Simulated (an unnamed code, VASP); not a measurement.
CoTe2 in VASP and in the unnamed code

The input INCAR:

```
  PREC = Accurate
  ENCUT = 520
  EDIFF = 1E-7
  ISMEAR = 0
  SIGMA = 0.05
  LREAL = False
  LASPH = True
  NELM = 200
  ALGO = Normal
  ISIF = 2
  LWAVE = False
  LCHARG = False
  ISPIN = 2
  MAGMOM = -0.16 0 0
  LORBIT = 11
  LMAXMIX = 4
  LDIPOL = True
  IDIPOL = 3
  DIPOL = 0.5 0.5 0.500
  GGA = PE
  IVDW = 12
  IBRION = 2
  NSW = 60
  EDIFFG = -0.04
  GGA_COMPAT = False
  NELMIN = 4
  NELMDL = -8
  KPAR = 4
```

KPOINTS

```
regular mesh
0
Gamma
  9 9 1
```

File POSCAR:

```
CoTe2
1.0
    3.5709919809      0.0000000000      0.0000000000
   -1.7854959904      3.0925697721      0.0000000000
    0.0000000000      0.0000000000     21.0111774816
Co Te
1 2
Direct
    0.0000000000      0.0000000000      0.4999999999
    0.3333333333      0.6666666667      0.5716565619
    0.3333333333      0.6666666667      0.4283434381
```

Input for the unnamed code:

```yaml
crystal:
  lattice:
    - [3.5709919809, 0.0, 0.0]
    - [-1.7854959904, 3.0925697721, 0.0]
    - [0.0, 0.0, 21.0111774816]
  atoms:
    - { symbol: Co, position: [0.0, 0.0, 0.4999999999], spin: -0.16 }
    - { symbol: Te, position: [0.3333333333, 0.6666666667, 0.5716565619] }
    - { symbol: Te, position: [0.3333333333, 0.6666666667, 0.4283434381] }
basis:
  ecutwfc: 420.0
  fft_grid_basis: typed
kpoints:
  mp_grid: { grid: [9, 9, 1] }
hamiltonian:
  xc: pbe
  dispersion: d3bj
scf:
  occupations: { method: gaussian, width: 0.05 }
output:
  forces: true
  eigenvalues: true
  populations: true
efield:
  axis: 3
  dipole_correction: true
  ramp_width: 0.04
magnetization:
  spin_polarized: true
relax:
  adjacent_minimum: "off"
  f_tol: 0.04
  max_steps: 40
```

Alike in both runs: task relaxation of the atoms; functional PBE; dispersion D3(BJ); k mesh 9 × 9 × 1; occupations gaussian, width 0.05 eV; collinear spin.

```csv
,VASP,unnamed code
version,VASP 6.6.1,unnamed code
potentials or method,"VASP PAW PBE potentials, release 64 (Co, Te)","scalar-relativistic, plane waves, PAW"
plane-wave cutoff (eV),520,420
valence electrons in the cell,21,49
```

|  | VASP | unnamed code | unnamed code less VASP |
| --- | --- | --- | --- |
| gap on the k mesh at the Fermi level, each at its own relaxed structure (eV) | none | none | - |
| net moment per atom (μB) | 0.07 | 0.07 | 0.000 |

A gap of «none» marks a metal or a gap that the smearing closes. VASP's potentials hold 21 valence electrons a cell and the unnamed code's 49, so a difference there can come from the potentials and not from the codes.

Spin-orbit coupling is off throughout. Noted on VASP's run: the relaxation stopped at its first step, so nothing moved.

Cost of the runs:

|  | VASP | unnamed code |
| --- | --- | --- |
| wall time | not given | 34 s |
| run on | 4 cores (one MPI rank each) | 1 thread |
| processor | AMD EPYC 9R45 (Zen 5) | AMD EPYC 7R43 (Zen 3) |
| launch command | `mpirun -np 4 vasp_std > vasp.out` | `dft run input.yaml --threads 1 --pin off --max-ram 2211MiB --backend cpu --events-out ev --progress --plain --runs-dir out` |

Each run was timed once on a host shared with other jobs, which can slow it. The unnamed code's time covers its whole relaxation, of 2 steps. The unnamed code was a development build.
